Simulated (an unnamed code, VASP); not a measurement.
# One calculation of Cl, two programs

```
Cl
1.0
     3.88932    0.00000    0.00000
    -1.94466    3.36825    0.00000
     0.00000    0.00000    6.61041
Cl
3
Cartesian
  0.3341 0.0000 2.2035
  -0.1670 0.2893 4.4069
  1.7776 3.0789 0.0000
```

Alike in both runs: functional r2SCAN; k mesh 15 × 15 × 8; occupations gaussian, width 0.1 eV; no spin polarisation.

The unnamed code relaxed the structure, and its values are those at the end. VASP's run is a single point on that final structure, the one shown.

```csv
,VASP,unnamed code
version,VASP 6.6.1,unnamed code
potentials or method,"VASP PAW PBE potentials, release 64 (Cl)","scalar-relativistic, plane waves, PAW"
plane-wave cutoff (eV),520,500
valence electrons in the cell,21,21
```

|  | VASP | unnamed code | unnamed code less VASP |
| --- | --- | --- | --- |
| gap on the k mesh at the Fermi level (eV) | none | none | - |
| pressure (GPa) | -0.3 | 0.0 | +0.25 |
| rms of the force components (eV/Å) | 0.011 | 0.000 | -0.0111 |

VASP's potentials were made for PBE, not for r2SCAN. A gap of «none» marks a metal or a gap that the smearing closes.
